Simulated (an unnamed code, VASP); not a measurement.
## Two plane-wave programs on SiGe

Contents of POSCAR:

```
SiGe
1.0
    3.9044512986      0.0000000000      0.0000000000
   -1.9522256493      3.3813540124      0.0000000000
    0.0000000000      0.0000000000      6.4507830000
Si Ge
2 2
Direct
    0.6666666667      0.3333333333      0.8606552053
    0.3333333333      0.6666666667      0.3606552053
    0.6666666667      0.3333333333      0.5057869629
    0.3333333333      0.6666666667      0.0057869629
```

Contents of INCAR.step1:

```
PREC = Accurate
ENCUT = 550
ISMEAR = 0
SIGMA = 0.05
LREAL = F
LASPH = T
NELM = 120
NBANDS = 26
GGA = PE
ALGO = Normal
EDIFF = 1E-5
LWAVE = T
LCHARG = F
GGA_COMPAT = F
```

The input INCAR.step2:

```
PREC = Accurate
ENCUT = 550
EDIFF = 1E-6
ISMEAR = 0
SIGMA = 0.05
LREAL = F
LASPH = T
NELM = 120
ALGO = Normal
ISIF = 2
LWAVE = F
LCHARG = F
METAGGA = R2SCAN
LMIXTAU = T
NBANDS = 26
ISTART = 1
GGA_COMPAT = F
```

Contents of KPOINTS:

```
Automatic mesh
0
Gamma
  12 12 4
```

Input for the unnamed code:

```yaml
crystal:
  lattice:
    - [3.9044512986, 0.0, 0.0]
    - [-1.9522256493, 3.3813540124, 0.0]
    - [0.0, 0.0, 6.450783]
  atoms:
    - { symbol: Si, position: [0.6666666667, 0.3333333333, 0.8606552053] }
    - { symbol: Si, position: [0.3333333333, 0.6666666667, 0.3606552053] }
    - { symbol: Ge, position: [0.6666666667, 0.3333333333, 0.5057869629] }
    - { symbol: Ge, position: [0.3333333333, 0.6666666667, 0.0057869629] }
basis:
  ecutwfc: 500
kpoints:
  mp_grid: { grid: [12, 12, 4] }
hamiltonian:
  xc: r2scan
scf:
  occupations: { method: gaussian, width: 0.05 }
output:
  forces: true
  stress: true
  eigenvalues: true
```

Change from the starting cell: mode 10 (412.1 1/cm) frozen in, largest displacement -0.090 Å.

Alike in both runs: task single point; functional r2SCAN; k mesh 12 × 12 × 4; occupations gaussian, width 0.05 eV; no spin polarisation.

|  | VASP | unnamed code |
| --- | --- | --- |
| version | VASP 6.6.1 | unnamed code |
| potentials or method | VASP PAW PBE potentials, release 64 (Si, Ge_d) | scalar-relativistic, plane waves, PAW |
| plane-wave cutoff (eV) | 550 | 500 |
| valence electrons in the cell | 36 | 36 |

|  | VASP | unnamed code | unnamed code less VASP |
| --- | --- | --- | --- |
| gap on the k mesh at the Fermi level (eV) | 0.32 | 0.32 | +0.002 |
| least direct gap on the mesh (eV) | 0.68 | 0.69 | +0.005 |
| pressure (GPa) | 0.4 | 0.4 | +0.03 |
| traceless stress, the component that is largest in VASP (GPa) | 5.37 | 5.36 | -0.003 |
| rms of the force components (eV/Å) | 1.063 | 1.065 | +0.0019 |

VASP's potentials were made for PBE, not for r2SCAN. Atom by atom the forces differ by 0.002 eV/Å (rms over components).

Cost of the runs:

|  | unnamed code | VASP |
| --- | --- | --- |
| wall time | 8.1 s | not given |
| run on | 2 threads | 1 core |
| processor | AMD EPYC 7R32 (Zen 2) | Intel Xeon 8259CL |
| launch command | `dft run input.yaml --threads 2 --pin off --max-ram 5120MiB --backend cpu --events-out ev --progress --plain --runs-dir out` | `mpirun -np 1 vasp_std > vasp.out` |

Each run was timed once on a host shared with other jobs, which can slow it. A run may also have computed things that aren't shown. The unnamed code was a development build.
